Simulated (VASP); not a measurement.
Input of a VASP 6.6.1 run:

The input INCAR:

```
  PREC = Accurate
  ENCUT = 600
  EDIFF = 1E-7
  ISMEAR = 0
  SIGMA = 0.2
  LREAL = False
  LASPH = True
  NELM = 200
  ALGO = Normal
  ISIF = 3
  LWAVE = False
  LCHARG = False
  GGA = PE
  IBRION = 2
  NSW = 36
  EDIFFG = -0.08
  GGA_COMPAT = False
  NELMIN = 4
  LMAXMIX = 6
```

Contents of KPOINTS:

```
regular mesh
0
Gamma
  4 4 3
```

The input POSCAR:

```
PrScO
1.0
    5.0457660100      0.0000000000      0.0000000000
   -2.5228830000      4.3697615400      0.0000000000
    0.0000000000      0.0000000000      5.1824951900
Pr Sc O
2 2 2
Direct
    0.3333333300      0.6666666700      0.5000000000
    0.6666666700      0.3333333300      0.5000000000
    0.3333333300      0.6666666700      0.0000000000
    0.6666666700      0.3333333300      0.0000000000
    0.0000000000      0.0000000000      0.7143307300
    0.0000000000      0.0000000000      0.2856692700
```

Potentials or basis: VASP PAW PBE potentials, release 64 (Pr_3, Sc_sv, O), 4f in core.

Launch:

```bash
$ cat potpaw_PBE.64/Pr_3/POTCAR potpaw_PBE.64/Sc_sv/POTCAR potpaw_PBE.64/O/POTCAR > POTCAR
$ mpirun -np 1 vasp_std > vasp.out
```

Estimate the relaxed cell.

a = 4.827 Å, b = 4.827 Å, c = 5.979 Å, α = 90.00°, β = 90.00°, γ = 120.00°.

Predict the band gap on the k mesh.

zero (bands 28 and 29 overlap by 0.23 eV).

Predict the relaxed volume.

20.11 Å³/atom.

The path:
```tsv
step	energy change (eV)	largest force (eV/Å)	pressure (GPa)	volume (Å³)
1	0.0000	0.7466	7.42	114.27
2	-2.0418	0.0859	-2.59	127.96
3	-2.0429	0.1104	-2.46	127.62
4	-2.0422	0.1288	-2.36	127.37
5	-2.0993	0.1538	-0.24	121.95
6	-2.0993	0.1536	-0.25	121.97
7	-2.1038	0.1617	0.04	121.18
8	-2.1047	0.1665	0.24	120.66
9	-2.1084	0.1174	0.14	120.66
10	-2.1123	0.0110	-0.07	120.65
```

Caveat: the k points lie up to 0.38 Å⁻¹ apart in the final cell; a cell axis changed by over 15 % at a fixed basis, so the end point is rough; spin-orbit coupling is left out, which moves the levels of the heavy elements; the 4f electrons are frozen in the core, so they carry no moment and show no levels; the run has no spin polarisation. Spin polarisation is off, so any magnetic state and its effect on volume and gap are missing.

The PBE cell relaxation behind this (6 atoms in its input) took 3.3 min (wall time) on one MPI rank of Intel Xeon 6975P-C (Granite Rapids). The host was shared with other jobs, which can slow a run.
